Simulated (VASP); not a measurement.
# H4NF (R3c) in VASP: further runs

H4NF is run at these levels: r2SCAN, LDA; tasks: electric field gradients.

All numbers are computed with VASP 6.6.1; they aren't measurements. Logs are shortened: lines on timing, memory, paths and dates and some standing lists are left out, and cuts for length are marked.

## (1) The cell of the first run

The structure is trigonal, space group R3c (No. 161). The conventional cell has a = 8.429 Å, b = 8.429 Å, c = 16.063 Å, α = 90.00°, β = 90.00°, γ = 120.00°. H (site symmetry 3) has 1 N at 1.03 Å within 1.4 Å. Within 1.4 Å of H (site symmetry 1) lie 1 N at 1.04 Å. H (site symmetry 1) has 1 N at 1.04 Å within 1.4 Å. H (site symmetry 1) has 1 N at 1.04 Å within 1.4 Å. Within 1.4 Å of H (site symmetry 1) lie 1 N at 1.04 Å. H (site symmetry 1) has 1 N at 1.04 Å within 1.4 Å. N (site symmetry 3) has 4 H at 1.03 to 1.04 Å within 1.4 Å. Within 1.4 Å of N (site symmetry 1) lie 4 H at 1.04 Å.

## (2) Electric field gradients, r2SCAN

POSCAR reads:

```
H4NF
1.0
    4.2144713920      2.4332261927      5.3543309033
   -4.2144713920      2.4332261927      5.3543309033
    0.0000000000     -4.8664523854      5.3543309033
H N F
32 8 8
Direct
    0.8060766700      0.8060766700      0.8060766700
    0.3060766700      0.3060766700      0.3060766700
    0.8458500100      0.6249401800      0.6821053000
    0.6249401800      0.6821053000      0.8458500100
    0.6821053000      0.8458500100      0.6249401800
    0.3458500100      0.1821053000      0.1249401800
    0.1821053000      0.1249401800      0.3458500100
    0.1249401800      0.3458500100      0.1821053000
    0.2407271300      0.6581937300      0.1474909700
    0.6581937300      0.1474909700      0.2407271300
    0.1474909700      0.2407271300      0.6581937300
    0.7407271300      0.6474909700      0.1581937300
    0.6474909700      0.1581937300      0.7407271300
    0.1581937300      0.7407271300      0.6474909700
    0.0425187900      0.6047046500      0.3397999200
    0.6047046500      0.3397999200      0.0425187900
    0.3397999200      0.0425187900      0.6047046500
    0.5425187900      0.8397999200      0.1047046500
    0.8397999200      0.1047046500      0.5425187900
    0.1047046500      0.5425187900      0.8397999200
    0.0102934400      0.7873930700      0.1210203300
    0.7873930700      0.1210203300      0.0102934400
    0.1210203300      0.0102934400      0.7873930700
    0.5102934400      0.6210203300      0.2873930700
    0.6210203300      0.2873930700      0.5102934400
    0.2873930700      0.5102934400      0.6210203300
    0.0979354800      0.8207460800      0.2999462600
    0.8207460800      0.2999462600      0.0979354800
    0.2999462600      0.0979354800      0.8207460800
    0.5979354800      0.7999462600      0.3207460800
    0.7999462600      0.3207460800      0.5979354800
    0.3207460800      0.5979354800      0.7999462600
    0.7417924500      0.7417924500      0.7417924500
    0.2417924500      0.2417924500      0.2417924500
    0.0974360000      0.7186104600      0.2260129100
    0.7186104600      0.2260129100      0.0974360000
    0.2260129100      0.0974360000      0.7186104600
    0.5974360000      0.7260129100      0.2186104600
    0.7260129100      0.2186104600      0.5974360000
    0.2186104600      0.5974360000      0.7260129100
    0.9183082700      0.9183082700      0.9183082700
    0.4183082700      0.4183082700      0.4183082700
    0.9681344400      0.4437078100      0.5673556700
    0.4437078100      0.5673556700      0.9681344400
    0.5673556700      0.9681344400      0.4437078100
    0.4681344400      0.0673556700      0.9437078100
    0.0673556700      0.9437078100      0.4681344400
    0.9437078100      0.4681344400      0.0673556700
```

INCAR.step1 reads:

```
  ALGO = Normal
  EDIFF = 1E-4
  ENCUT = 520
  GGA = PE
  ISMEAR = -1
  LASPH = T
  LCHARG = F
  LREAL = Auto
  LWAVE = T
  NBANDS = 94
  NELM = 100
  PREC = Accurate
  SIGMA = 0.02
```

INCAR.step2 reads:

```
  ALGO = Normal
  EDIFF = 1E-8
  ENCUT = 520
  ISIF = 2
  ISMEAR = -1
  ISTART = 1
  LASPH = T
  LCHARG = F
  LEFG = T
  LMIXTAU = T
  LREAL = Auto
  LWAVE = F
  METAGGA = R2SCAN
  NBANDS = 94
  NELM = 100
  PREC = Accurate
  SIGMA = 0.02
```

KPOINTS reads:

```
k-points
0
Gamma
  3 3 3
```

Potentials or basis: VASP PAW PBE potentials, release 64 (H, N, F).

Launch:

```
$ cat potpaw_PBE.64/H/POTCAR potpaw_PBE.64/N/POTCAR potpaw_PBE.64/F/POTCAR > POTCAR
$ cp INCAR.step1 INCAR
$ mpirun -np 1 vasp_std > vasp.out
$ cp INCAR.step2 INCAR
$ mpirun -np 1 vasp_std > vasp.out
```

OUTCAR:

```text
EDIFF = 1E-8
   ENCUT = 520
   ISIF = 2
   ISMEAR = -1
   ISTART = 1
   LASPH = T
   LREAL = Auto
   METAGGA = R2SCAN
   NELM = 100
   PREC = Accurate

 ion  position               nearest neighbor table
   1  0.806  0.806  0.806-  33 1.03
   2  0.306  0.306  0.306-  34 1.03
   3  0.846  0.625  0.682-  33 1.04
   4  0.625  0.682  0.846-  33 1.04
   5  0.682  0.846  0.625-  33 1.04
   6  0.346  0.182  0.125-  34 1.04
[... 28 lines left out ...]
  35  0.097  0.719  0.226-   9 1.04  15 1.04  21 1.04  27 1.04
  36  0.719  0.226  0.097-  10 1.04  16 1.04  22 1.04  28 1.04
  37  0.226  0.097  0.719-  11 1.04  17 1.04  23 1.04  29 1.04
  38  0.597  0.726  0.219-  12 1.04  18 1.04  24 1.04  30 1.04
  39  0.726  0.219  0.597-  13 1.04  19 1.04  25 1.04  31 1.04
  40  0.219  0.597  0.726-  14 1.04  20 1.04  26 1.04  32 1.04
  41  0.918  0.918  0.918-
  42  0.418  0.418  0.418-
  43  0.968  0.444  0.567-
  44  0.444  0.567  0.968-
  45  0.567  0.968  0.444-
  46  0.468  0.067  0.944-
  47  0.067  0.944  0.468-
  48  0.944  0.468  0.067-

  LATTYP: Found a trigonal (rhomboedric) cell.
 ALAT       =     7.2354141720
 COS(alpha) =     0.3214381743

  Lattice vectors:

 A1 = (   4.2144713920,   2.4332261927,   5.3543309033)
 A2 = (  -4.2144713920,   2.4332261927,   5.3543309033)
 A3 = (   0.0000000000,  -4.8664523854,   5.3543309033)

Analysis of symmetry for initial positions (statically):
=====================================================================
 Subroutine PRICEL returns:
 Original cell was already a primitive cell.

 Routine SETGRP: Setting up the symmetry group for a
 trigonal (rhombohedral) supercell.

 Subroutine GETGRP returns: Found  6 space group operations
 (whereof  3 operations were pure point group operations)
 out of a pool of 12 trial point group operations.

The static configuration has the point symmetry C_3 .
 The point group associated with its full space group is C_3v.

Analysis of symmetry for dynamics (positions and initial velocities):
=====================================================================
 Subroutine PRICEL returns:
 Original cell was already a primitive cell.

 Routine SETGRP: Setting up the symmetry group for a
 trigonal (rhombohedral) supercell.

 Subroutine GETGRP returns: Found  6 space group operations
 (whereof  3 operations were pure point group operations)
 out of a pool of 12 trial point group operations.

The dynamic configuration has the point symmetry C_3 .
 The point group associated with its full space group is C_3v.

 Subroutine INISYM returns: Found  6 space group operations
 (whereof  3 operations are pure point group operations),
 and found     1 'primitive' translations

----------------------------------------------------------------------------------------

                                     Primitive cell

  volume of cell :     329.4443

  direct lattice vectors                    reciprocal lattice vectors
     4.214471392  2.433226193  5.354330903     0.118638841  0.068496167  0.062254900
    -4.214471392  2.433226193  5.354330903    -0.118638841  0.068496167  0.062254900
     0.000000000 -4.866452385  5.354330903     0.000000000 -0.136992333  0.062254900

  length of vectors
     7.235414172  7.235414172  7.235414172     0.150474489  0.150474489  0.150474489

  position of ions in fractional coordinates (direct lattice)
     0.806076670  0.806076670  0.806076670
     0.306076670  0.306076670  0.306076670
     0.845850010  0.624940180  0.682105300
     0.624940180  0.682105300  0.845850010
     0.682105300  0.845850010  0.624940180
     0.345850010  0.182105300  0.124940180
[... 40 lines left out ...]
     0.067355670  0.943707810  0.468134440
     0.943707810  0.468134440  0.067355670

  ion indices of the primitive-cell ions
   primitive index   ion index
[... 104 lines left out ...]
   NSW    =      0    number of steps for IOM
   IBRION =     -1    ionic relax: 0-MD 1-quasi-New 2-CG
   NFREE  =      0    steps in history (QN), initial steepest desc. (CG)
   ISIF   =      2    stress and relaxation
   ISYM   =      2    0-nonsym 1-usesym 2-fastsym
   POTIM  = 0.5000    time-step for ionic-motion
   TEBEG  =    0.0;   TEEND  =   0.0 temperature during run
   PSTRESS=    0.0 pullay stress
   NELECT =     128.0000    total number of electrons
   NUPDOWN=      -1.0000    fix difference up-down
   EMIN   =  10.00;   EMAX   =-10.00  energy-range for DOS
   EFERMI =   0.00;   METHOD = LEGACY
   ISMEAR =    -1;   SIGMA  =   0.02  broadening in eV -4-tet -1-fermi 0-gaus
   EFERMI_NEDOS =   21; number of points for ismear=-14 and -15
   IALGO  =     38    algorithm
   IMIX   =      4    mixing-type and parameters
     AMIX     =   0.40;   BMIX     =  1.00
     AMIX_MAG =   1.60;   BMIX_MAG =  1.00
  volume/ion in A,a.u.               =       6.86        46.32
  Fermi-wavevector in a.u.,A,eV,Ry     =   1.194586  2.257440 19.416004  1.427036
  Thomas-Fermi vector in A             =   2.330573
   LORBIT       =      0    0 simple, 1 ext, 2 COOP (PROOUT), +10 PAW based schemes
   METAGGA = R2SCAN    functional components
   LHFCALC =     F    Hartree Fock is set to
   AEXX    =    0.0000 exact exchange contribution
   IVDW    =     0    specifies the selected vdW correction
   LEPSILON=     F    determine dielectric tensor
   LRPA    =     F    only Hartree local field effects (RPA)
 non-spin polarized calculation
  energy-cutoff  :      520.00
  volume of cell :      329.44
 maximum number of plane-waves:      8893
 NGX is ok and might be reduce to    54
   NGX = 27   NGY = 27   NGZ = 27

 number of electron     127.9999996 magnetization

 Free energy of the ion-electron system (eV)
  ---------------------------------------------------
  ext. energy  EPLUGINS =         0.00000000
  ---------------------------------------------------
  free energy    TOTEN  =      -253.32942664 eV

  energy without entropy =     -253.32942664  energy(sigma->0) =     -253.32942664

 E-fermi :  -2.4563     XC(G=0):  -8.9742

 val. band max:       -3.0103145219   @ k =   0.3333   0.3333  -0.0000
 cond. band min:       3.9908446876   @ k =   0.0000   0.0000   0.0000
 fundamental gap:      7.0011592094
 Fermi energy:        -2.4562779472

 k-point     1 :       0.0000    0.0000    0.0000
  band No.  band energies     occupation
      1     -23.6571      2.00000
      2     -23.4808      2.00000
      3     -23.4808      2.00000
      4     -23.4587      2.00000
      5     -23.4468      2.00000
      6     -23.4468      2.00000
[... 463 lines left out ...]
     75       8.4312      0.00000
     76       8.8355      0.00000
 [bands above 76 left out]

------------------------ aborting loop because EDIFF is reached ----------------------------------------

  FORCE on cell =-STRESS in cart. coord.  units (eV):
  Direction    XX          YY          ZZ          XY          YZ          ZX
  --------------------------------------------------------------------------------------
  -------------------------------------------------------------------------------------
  Total        0.4864113      0.4864113      0.7461382      0.0000000      0.0000000      0.0000000
  in kB        2.3655503      2.3655503      3.6286726      0.0000000      0.0000000      0.0000000
  external PRESSURE =       2.7865911 kB  Pullay stress =       0.0000000 kB

 VOLUME and BASIS-vectors are now :
 -----------------------------------------------------------------------------
  energy-cutoff  :      520.00
  volume of cell :      329.44
      direct lattice vectors                 reciprocal lattice vectors
     4.214471392  2.433226193  5.354330903     0.118638841  0.068496167  0.062254900
    -4.214471392  2.433226193  5.354330903    -0.118638841  0.068496167  0.062254900
     0.000000000 -4.866452385  5.354330903     0.000000000 -0.136992333  0.062254900

 POSITION                                       TOTAL-FORCE (eV/Angst)
 -----------------------------------------------------------------------------------
      0.00000      0.00000     12.94800        -0.000000     -0.000000      0.008430
      0.00000      0.00000      4.91651        -0.000000     -0.000000      0.008430
      0.93102      0.25933     11.52731        -0.003193     -0.002416      0.007767
     -0.24092     -0.93595     11.52731        -0.000495      0.003973      0.007767
     -0.69010      0.67662     11.52731         0.003689     -0.001558      0.007767
      0.69010      0.67662      3.49582        -0.003689     -0.001558      0.007767
[... 40 lines left out ...]
     -3.69336      0.18199      7.92012         0.003174      0.005351     -0.001343
      2.00429      3.10755      7.92012         0.003047     -0.005425     -0.001343
 -----------------------------------------------------------------------------------
    total drift:                               -0.000000      0.000001      0.012860

  FREE ENERGIE OF THE ION-ELECTRON SYSTEM (eV)
  ---------------------------------------------------
  free  energy   TOTEN  =      -253.3294266415 eV

  energy  without entropy=     -253.3294266415  energy(sigma->0) =     -253.32942664

 Electric field gradients (V/A^2)
---------------------------------------------------------------------
 ion       V_xx      V_yy      V_zz      V_xy      V_xz      V_yz
---------------------------------------------------------------------
   1     -13.558   -13.558    27.116     0.000    -0.000    -0.000
   2     -13.558   -13.558    27.116     0.000     0.000    -0.000
   3      17.941   -10.034    -7.908     8.418   -10.869    -2.977
   4     -10.330    18.238    -7.908     7.905     2.856    10.902
   5       4.250     3.657    -7.908   -16.322     8.013    -7.924
   6       4.250     3.657    -7.908    16.322    -8.013    -7.924
[... 40 lines left out ...]
  47       5.292    -1.963    -3.329    -2.060    -2.014    -0.837
  48       1.634     1.694    -3.329     4.171     0.283     2.163
---------------------------------------------------------------------

 Electric field gradients after diagonalization (V/A^2)
 (convention: |V_zz| > |V_xx| > |V_yy|)
----------------------------------------------------------------------
 ion       V_xx      V_yy      V_zz     asymmetry (V_yy - V_xx)/ V_zz
----------------------------------------------------------------------
   1     -13.558   -13.558    27.116       0.000
   2     -13.558   -13.558    27.116       0.000
   3     -12.374   -11.856    24.231       0.021
   4     -12.374   -11.856    24.231       0.021
   5     -12.374   -11.856    24.231       0.021
   6     -12.374   -11.856    24.231       0.021
[... 40 lines left out ...]
  47      -4.499    -1.661     6.160       0.461
  48      -4.499    -1.661     6.160       0.461
----------------------------------------------------------------------

           NMR quadrupolar parameters

 Cq : quadrupolar parameter    Cq=e*Q*V_zz/h
 eta: asymmetry parameters     (V_yy - V_xx)/ V_zz
 Q  : nuclear electric quadrupole moment in mb (millibarn)
----------------------------------------------------------------------
 ion       Cq(MHz)       eta       Q (mb)
----------------------------------------------------------------------
   1       0.066       0.000       1.000
   2       0.066       0.000       1.000
   3       0.059       0.021       1.000
   4       0.059       0.021       1.000
   5       0.059       0.021       1.000
   6       0.059       0.021       1.000
[... 40 lines left out ...]
  47       0.015       0.461       1.000
  48       0.015       0.461       1.000
----------------------------------------------------------------------
```

It took 12 min on 1 thread of Intel Xeon 6975P-C (Granite Rapids), shared host; peak memory 0.47 GiB.

What came out:

```
Free energy            : -253.3294 eV
Pressure               : 0.3 GPa
Largest force          : 0.021 eV/Å
Band gap on the k mesh : 7.00 eV, indirect (least direct gap 7.04 eV)
```

Forces in eV/Å, atoms in the order of the input:
```
H    0.000  0.000  0.008
H    0.000  0.000  0.008
H   -0.003 -0.002  0.008
H    0.000  0.004  0.008
H    0.004 -0.002  0.008
H   -0.004 -0.002  0.008
H    0.000  0.004  0.008
H    0.003 -0.002  0.008
H   -0.017 -0.005 -0.003
H    0.005  0.017 -0.003
H    0.012 -0.013 -0.003
H   -0.012 -0.013 -0.003
H   -0.005  0.017 -0.003
H    0.017 -0.005 -0.003
H   -0.007  0.019 -0.001
H    0.020 -0.003 -0.001
H   -0.013 -0.016 -0.001
H    0.013 -0.016 -0.001
H   -0.020 -0.003 -0.001
H    0.007  0.019 -0.001
H    0.000 -0.004  0.010
H   -0.004  0.002  0.010
H    0.003  0.003  0.010
H   -0.003  0.003  0.010
H    0.004  0.002  0.010
H    0.000 -0.004  0.010
H    0.003  0.007 -0.014
H    0.005 -0.006 -0.014
H   -0.007 -0.001 -0.014
H    0.007 -0.001 -0.014
H   -0.005 -0.006 -0.014
H   -0.003  0.007 -0.014
N    0.000  0.000 -0.010
N    0.000  0.000 -0.010
N    0.004 -0.006  0.001
N   -0.008 -0.001  0.001
N    0.003  0.007  0.001
N   -0.003  0.007  0.001
N    0.008 -0.001  0.001
N   -0.004 -0.006  0.001
F    0.000  0.000  0.003
F    0.000  0.000  0.003
F   -0.003 -0.005 -0.001
F   -0.003  0.005 -0.001
F    0.006  0.000 -0.001
F   -0.006  0.000 -0.001
F    0.003  0.005 -0.001
F    0.003 -0.005 -0.001
```

Stress tensor (GPa, compression positive):
```
0.24 0.00 0.00
0.00 0.24 0.00
0.00 0.00 0.36
```

Levels at points of the mesh, in eV from the valence-band top:
| k point | band 61 | band 62 | band 63 | band 64 | band 65 | band 66 | band 67 | band 68 |
| --- | --- | --- | --- | --- | --- | --- | --- | --- |
| (0.00, 0.00, 0.00) | -0.13 | -0.06 | -0.04 | -0.04 | 7.00 | 9.70 | 10.33 | 10.33 |

Electric field gradients, principal values (V/Å²):
```tsv
atom	least	middle	greatest (by size)
1 H	-13.558	-13.558	27.116
2 H	-13.558	-13.558	27.116
3 H	-11.856	-12.374	24.231
4 H	-11.856	-12.374	24.231
5 H	-11.856	-12.374	24.231
6 H	-11.856	-12.374	24.231
7 H	-11.856	-12.374	24.231
8 H	-11.856	-12.374	24.231
9 H	-12.541	-13.134	25.674
10 H	-12.541	-13.134	25.674
11 H	-12.541	-13.134	25.674
12 H	-12.541	-13.134	25.674
13 H	-12.541	-13.134	25.674
14 H	-12.541	-13.134	25.674
15 H	-12.425	-13.197	25.622
16 H	-12.425	-13.197	25.622
17 H	-12.425	-13.197	25.622
18 H	-12.425	-13.197	25.622
19 H	-12.425	-13.197	25.622
20 H	-12.425	-13.197	25.622
21 H	-12.040	-12.342	24.382
22 H	-12.040	-12.342	24.382
23 H	-12.040	-12.342	24.382
24 H	-12.040	-12.342	24.382
25 H	-12.040	-12.342	24.382
26 H	-12.040	-12.342	24.382
27 H	-11.855	-12.115	23.970
28 H	-11.855	-12.115	23.970
29 H	-11.855	-12.115	23.970
30 H	-11.855	-12.115	23.970
31 H	-11.855	-12.115	23.970
32 H	-11.855	-12.115	23.970
33 N	-3.440	-3.440	6.880
34 N	-3.440	-3.440	6.880
35 N	-0.422	-2.580	3.002
36 N	-0.422	-2.580	3.002
37 N	-0.422	-2.580	3.002
38 N	-0.422	-2.580	3.002
39 N	-0.422	-2.580	3.002
40 N	-0.422	-2.580	3.002
41 F	-3.529	-3.529	7.058
42 F	-3.529	-3.529	7.058
43 F	-1.661	-4.499	6.160
44 F	-1.661	-4.499	6.160
45 F	-1.661	-4.499	6.160
46 F	-1.661	-4.499	6.160
47 F	-1.661	-4.499	6.160
48 F	-1.661	-4.499	6.160
```

Caveat: without QUAD_EFG the Cq values of the log hold for a quadrupole moment of 1 mb, not for the nuclei; the PAW data sets were made with another functional, which shifts forces and pressure a little. A k mesh can miss the band edges.

(Continued in part 2 of 2.)
